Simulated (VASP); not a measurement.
Set up this calculation in VASP 6.6.1, as the native input.

```yaml
Task: single point
Functional: PBEsol
Potentials_or_basis: VASP PAW PBE potentials, release 64 (Ca_sv)
Cutoff: 500 eV
k_mesh: 15 × 15 × 15
Occupations: fermi-dirac, width 0.05 eV
Spin: no spin polarisation
Dipole_correction: no
Further_INCAR_settings: ALGO = Normal; EDIFF = 1e-06; NBANDS = 11
```

The structure of Ca lies in POSCAR:

```
Ca
1.0
   -2.1616319730      2.1616319730      2.1616319730
    2.1616319730     -2.1616319730      2.1616319730
    2.1616319730      2.1616319730     -2.1616319730
Ca
1
Direct
    0.0000000000      0.0000000000      0.0000000000
```

This isn't the form of Ca at room conditions, which is fcc.

One way to write it, as run:

INCAR

```
PREC = Accurate ; ENCUT = 500
EDIFF = 1E-6 ; ISMEAR = -1
SIGMA = 0.05 ; LREAL = False
LASPH = True ; NELM = 120
ALGO = Normal ; ISIF = 2
LWAVE = False ; LCHARG = True
GGA = PS ; LELF = True
LVHAR = True ; NBANDS = 11
GGA_COMPAT = False
```

KPOINTS

```
regular mesh
0
Gamma
  15 15 15
```

Potentials or basis: VASP PAW PBE potentials, release 64 (Ca_sv).

Command:

```sh
$ cat potpaw_PBE.64/Ca_sv/POTCAR > POTCAR
$ mpirun -np 1 vasp_std > vasp.out
```

Results of the run:

* Pressure: 0.0 GPa
* Band gap on the k mesh: zero (bands 5 and 6 overlap by 0.30 eV)

Caveat: the PAW data sets were made with another functional, which shifts forces and pressure a little.

Wall time 29 s on 1 thread of Intel(R) Xeon(R) Platinum 8259CL CPU @ 2.50GHz (Skylake/Cascade Lake), with other jobs on the host, peak memory 0.18 GiB.
